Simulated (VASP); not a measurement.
# NbAl (P-6m2) in VASP: notebook, part 2 of 2

VASP 6.6.1. The steps go on from the part before.

**3. Single point, PBE (Sc replaced by Al, lengths x 0.912, strained)**

Input file INCAR:

```
SYSTEM = NbAl
PREC = Accurate
ENCUT = 500
EDIFF = 1E-6
ISMEAR = 0
SIGMA = 0.1
LREAL = .False.
LASPH = .True.
NELM = 120
ALGO = Normal
ISIF = 2
LWAVE = .False.
LCHARG = .False.
GGA = PE
NBANDS = 15
GGA_COMPAT = .False.
```

Input file KPOINTS:

```
regular mesh
0
Gamma
  9 9 4
  0 0 0
```

Input file POSCAR:

```
NbAl
1.0
    2.7989534763      0.0000000000      0.0000000000
   -1.3994767381      2.4239648144      0.0000000000
    0.0000000000      0.0000000000      4.2146317518
Al Nb
1 1
Direct
    0.0000000000      0.0000000000      0.0000000000
    0.3333333300      0.6666666700      0.5000000000
```

Potentials or basis: VASP PAW PBE potentials, release 64 (Al, Nb_sv).

Command:

```console
$ cat potpaw_PBE.64/Al/POTCAR potpaw_PBE.64/Nb_sv/POTCAR > POTCAR
$ mpirun -np 1 vasp_std > vasp.out
```

OUTCAR:

```text
SYSTEM = NbAl
   PREC = Accurate
   ENCUT = 500
   EDIFF = 1E-6
   ISMEAR = 0
   LREAL = .False.
   LASPH = .True.
   NELM = 120
   ISIF = 2
   GGA = PE

 ion  position               nearest neighbor table
   1  0.000  0.000  0.000-   2 2.66   2 2.66   2 2.66   2 2.66   2 2.66   2 2.66
   2  0.333  0.667  0.500-   1 2.66   1 2.66   1 2.66   1 2.66   1 2.66   1 2.66

  LATTYP: Found a hexagonal cell.
 ALAT       =     2.7989534763
 C/A-ratio  =     1.5057884268

  Lattice vectors:

 A1 = (   2.7989534763,   0.0000000000,   0.0000000000)
 A2 = (  -1.3994767381,   2.4239648144,   0.0000000000)
 A3 = (   0.0000000000,   0.0000000000,   4.2146317518)

Analysis of symmetry for initial positions (statically):
=====================================================================
 Subroutine PRICEL returns:
 Original cell was already a primitive cell.

 Routine SETGRP: Setting up the symmetry group for a
 hexagonal supercell.

 Subroutine GETGRP returns: Found 12 space group operations
 (whereof 12 operations were pure point group operations)
 out of a pool of 24 trial point group operations.

The static configuration has the point symmetry D_3h.

Analysis of symmetry for dynamics (positions and initial velocities):
=====================================================================
 Subroutine PRICEL returns:
 Original cell was already a primitive cell.

 Routine SETGRP: Setting up the symmetry group for a
 hexagonal supercell.

 Subroutine GETGRP returns: Found 12 space group operations
 (whereof 12 operations were pure point group operations)
 out of a pool of 24 trial point group operations.

The dynamic configuration has the point symmetry D_3h.

 Subroutine INISYM returns: Found 12 space group operations
 (whereof 12 operations are pure point group operations),
 and found     1 'primitive' translations

----------------------------------------------------------------------------------------

                                     Primitive cell

  volume of cell :      28.5944

  direct lattice vectors                    reciprocal lattice vectors
     2.798953476  0.000000000  0.000000000     0.357276392  0.206273621  0.000000000
    -1.399476738  2.423964814  0.000000000     0.000000000  0.412547242  0.000000000
     0.000000000  0.000000000  4.214631752     0.000000000  0.000000000  0.237268653

  length of vectors
     2.798953476  2.798953476  4.214631752     0.412547242  0.412547242  0.237268653

  position of ions in fractional coordinates (direct lattice)
     0.000000000  0.000000000  0.000000000
     0.333333330  0.666666670  0.500000000

  ion indices of the primitive-cell ions
   primitive index   ion index
                 1           1
                 2           2

----------------------------------------------------------------------------------------

 KPOINTS: regular mesh

Automatic generation of k-mesh.
 Grid dimensions read from file:
 generate k-points for:    9    9    4

 Generating k-lattice:

  Cartesian coordinates                     Fractional coordinates (reciprocal lattice)
     0.039697377  0.022919291  0.000000000     0.111111111  0.000000000  0.000000000
     0.000000000  0.045838582  0.000000000     0.000000000  0.111111111  0.000000000
     0.000000000  0.000000000  0.059317163     0.000000000  0.000000000  0.250000000

  Length of vectors
     0.045838582  0.045838582  0.059317163

  Shift w.r.t. Gamma in fractional coordinates (k-lattice)
     0.000000000  0.000000000  0.000000000

 Subroutine IBZKPT returns following result:
 ===========================================

 Found     36 irreducible k-points:

 Following reciprocal coordinates:
            Coordinates               Weight
  0.000000  0.000000  0.000000      1.000000
  0.111111  0.000000  0.000000      6.000000
  0.222222  0.000000  0.000000      6.000000
  0.333333  0.000000  0.000000      6.000000
  0.444444  0.000000  0.000000      6.000000
  0.111111  0.111111  0.000000      6.000000
[... 16 lines left out ...]
  0.333333  0.222222  0.250000     24.000000
  0.333333  0.333333  0.250000      4.000000
 [... further k-points ...]
   k-points           NKPTS =     36   k-points in BZ     NKDIM =     36   number of bands    NBANDS=     15
   number of dos      NEDOS =    301   number of ions     NIONS =      2
   total plane-waves  NPLWV =  12800
   dimension x,y,z NGX =    20 NGY =   20 NGZ =   32
   dimension x,y,z NGXF=    40 NGYF=   40 NGZF=   64
   ions per type =               1   1
   NGX,Y,Z   is equivalent  to a cutoff of  11.88, 11.88, 12.62 a.u.
   NGXF,Y,Z  is equivalent  to a cutoff of  23.76, 23.76, 25.24 a.u.
 SYSTEM =  NbAl
   PREC   = accura    normal or accurate (medium, high low for compatibility)
   ISTART =      0    job   : 0-new  1-cont  2-samecut
   ICHARG =      2    charge: 1-file 2-atom 10-const
   ISPIN  =      1    spin polarized calculation?
   LNONCOLLINEAR =      F non collinear calculations
   LSORBIT =      F    spin-orbit coupling
   LASPH  =      T    aspherical Exc in radial PAW
   ENCUT  =  500.0 eV  36.75 Ry    6.06 a.u.   5.10  5.10  7.68*2*pi/ulx,y,z
   NELM   =    120;   NELMIN=  2; NELMDL= -5     # of ELM steps
   EDIFF  = 0.1E-05   stopping-criterion for ELM
   LREAL  =      F    real-space projection
   EDIFFG = 0.1E-04   stopping-criterion for IOM
   NSW    =      0    number of steps for IOM
   IBRION =     -1    ionic relax: 0-MD 1-quasi-New 2-CG
   NFREE  =      0    steps in history (QN), initial steepest desc. (CG)
   ISIF   =      2    stress and relaxation
   ISYM   =      2    0-nonsym 1-usesym 2-fastsym
   POTIM  = 0.5000    time-step for ionic-motion
   TEBEG  =    0.0;   TEEND  =   0.0 temperature during run
   PSTRESS=    0.0 pullay stress
   NELECT =      16.0000    total number of electrons
   NUPDOWN=      -1.0000    fix difference up-down
   EMIN   =  10.00;   EMAX   =-10.00  energy-range for DOS
   EFERMI =   0.00;   METHOD = LEGACY
   ISMEAR =     0;   SIGMA  =   0.10  broadening in eV -4-tet -1-fermi 0-gaus
   EFERMI_NEDOS =   21; number of points for ismear=-14 and -15
   IALGO  =     38    algorithm
   IMIX   =      4    mixing-type and parameters
     AMIX     =   0.40;   BMIX     =  1.00
     AMIX_MAG =   1.60;   BMIX_MAG =  1.00
  volume/ion in A,a.u.               =      14.30        96.48
  Fermi-wavevector in a.u.,A,eV,Ry     =   1.349028  2.549293 24.760922  1.819876
  Thomas-Fermi vector in A             =   2.476648
   LORBIT       =      0    0 simple, 1 ext, 2 COOP (PROOUT), +10 PAW based schemes
   GGA     = PE    functional components
   LHFCALC =     F    Hartree Fock is set to
   AEXX    =    0.0000 exact exchange contribution
   IVDW    =     0    specifies the selected vdW correction
   LEPSILON=     F    determine dielectric tensor
   LRPA    =     F    only Hartree local field effects (RPA)
 non-spin polarized calculation
 Gauss-broadening in eV      SIGMA  =   0.10
  energy-cutoff  :      500.00
  volume of cell :       28.59
 maximum number of plane-waves:       740
   NGX = 11   NGY = 11   NGZ = 15

 number of electron      16.0000002 magnetization

 Free energy of the ion-electron system (eV)
  ---------------------------------------------------
  ext. energy  EPLUGINS =         0.00000000
  ---------------------------------------------------
  free energy    TOTEN  =       -13.60453683 eV

  energy without entropy =      -13.59688035  energy(sigma->0) =      -13.60070859

 E-fermi :  11.7175     XC(G=0): -12.2744

 val. band max:       11.7071958653   @ k =   0.2222   0.2222   0.2500
 cond. band min:      11.7821546827   @ k =   0.2222   0.0000   0.5000
 fundamental gap:      0.0749588173
 Fermi energy:        11.7174745282

 k-point     1 :       0.0000    0.0000    0.0000
  band No.  band energies     occupation
      1     -42.5262      2.00000
      2     -18.8197      2.00000
      3     -17.7231      2.00000
      4     -17.7231      2.00000
      5       2.0788      2.00000
      6       8.2393      2.00000
      7      11.2834      2.00000
      8      12.3375      0.00000
      9      12.3375      0.00000
     10      15.3122      0.00000
     11      15.3122      0.00000
     12      18.9917      0.00000
     13      24.0395      0.00000
     14      24.6417      0.00000
     15      24.6417      0.00000
[... 397 lines left out ...]
 k-point    24 :       0.3333    0.3333    0.2500
  band No.  band energies     occupation
      1     -42.2166      2.00000
      2     -18.8875      2.00000
      3     -18.8648      2.00000
      4     -18.4986      2.00000
      5       8.5611      2.00000
      6       8.6062      2.00000
      7       9.5324      2.00000
      8      10.4023      2.00000
      9      11.1781      2.00000
     10      15.1788      0.00000
     11      15.9118      0.00000
     12      16.6661      0.00000
     13      20.4112      0.00000
     14      22.5396      0.00000
     15      22.6092      0.00000

 [... further k-points ...]
[... 5 lines left out ...]
  --------------------------------------------------------------------------------------
  -------------------------------------------------------------------------------------
  Total        6.0287922      6.0287922      9.5445126      0.0000000     -0.0000000      0.0000000
  in kB      337.7997100    337.7997099    534.7893051      0.0000000     -0.0000000      0.0000000
  external PRESSURE =     403.4629083 kB  Pullay stress =       0.0000000 kB

 VOLUME and BASIS-vectors are now :
 -----------------------------------------------------------------------------
  energy-cutoff  :      500.00
  volume of cell :       28.59
      direct lattice vectors                 reciprocal lattice vectors
     2.798953476  0.000000000  0.000000000     0.357276392  0.206273621  0.000000000
    -1.399476738  2.423964814  0.000000000     0.000000000  0.412547242  0.000000000
     0.000000000  0.000000000  4.214631752     0.000000000  0.000000000  0.237268653

 POSITION                                       TOTAL-FORCE (eV/Angst)
 -----------------------------------------------------------------------------------
      0.00000      0.00000      0.00000        -0.000000      0.000000      0.000000
     -0.00000      1.61598      2.10732         0.000000     -0.000000      0.000000
 -----------------------------------------------------------------------------------
    total drift:                                0.000025     -0.000014      0.000000

  FREE ENERGIE OF THE ION-ELECTRON SYSTEM (eV)
  ---------------------------------------------------
  free  energy   TOTEN  =       -13.6045368277 eV

  energy  without entropy=      -13.5968803452  energy(sigma->0) =      -13.60070859
```

OSZICAR:

```text
N       E                     dE             d eps       ncg     rms          rms(c)
DAV:   1     0.121845117088E+03    0.12185E+03   -0.78805E+03  1128   0.987E+02
DAV:   2    -0.576548703301E+01   -0.12761E+03   -0.12033E+03  1311   0.349E+02
DAV:   3    -0.140356923404E+02   -0.82702E+01   -0.81033E+01  2048   0.659E+01
DAV:   4    -0.141573195506E+02   -0.12163E+00   -0.12147E+00  1262   0.757E+00
DAV:   5    -0.141605245067E+02   -0.32050E-02   -0.32045E-02  1796   0.139E+00    0.930E+00
DAV:   6    -0.136415863630E+02    0.51894E+00   -0.99446E-01  1729   0.114E+01    0.334E+00
DAV:   7    -0.136046518737E+02    0.36934E-01   -0.11344E-01  1353   0.275E+00    0.152E+00
DAV:   8    -0.136033889143E+02    0.12630E-02   -0.39537E-02  1924   0.207E+00    0.646E-01
DAV:   9    -0.136046617360E+02   -0.12728E-02   -0.82394E-03  1318   0.983E-01    0.773E-02
DAV:  10    -0.136045313859E+02    0.13035E-03   -0.57269E-04  1738   0.278E-01    0.708E-02
DAV:  11    -0.136045389581E+02   -0.75722E-05   -0.35211E-05  1332   0.694E-02    0.783E-03
DAV:  12    -0.136045361721E+02    0.27860E-05   -0.33857E-06  1480   0.159E-02    0.527E-03
DAV:  13    -0.136045368277E+02   -0.65555E-06   -0.38666E-07   806   0.878E-03
   1 F= -.13604537E+02 E0= -.13600709E+02  d E =-.765648E-02
```

stdout:

```text
POSCAR found type information on POSCAR AlNb
 POSCAR found :  2 types and       2 ions
 scaLAPACK will be used
 LDA part: xc-table for (Slater+PW92), standard interpolation
 POSCAR, INCAR and KPOINTS ok, starting setup
 FFT: planning ... GRIDC
 FFT: planning ... GRID_SOFT
 FFT: planning ... GRID
 WAVECAR not read
 entering main loop
```

It took 19 s on 1 thread of Intel Xeon 8481C, shared host; peak memory 0.14 GiB.

Results:

```
Free energy            : -13.6045 eV
Pressure               : 40.3 GPa
Band gap on the k mesh : zero (bands 8 and 9 overlap by 2.22 eV)
```

Stress tensor (GPa, compression positive):
```
33.78  0.00  0.00
 0.00 33.78  0.00
 0.00  0.00 53.48
```

Caveat: the k points lie up to 0.37 Å⁻¹ apart, too coarse for converged energies and pressures of a metal; the cell differs from its parent crystal (Sc replaced by Al, lengths x 0.912, strained).

The gap in the log of VASP goes by the Fermi energy; the results here count the filled bands.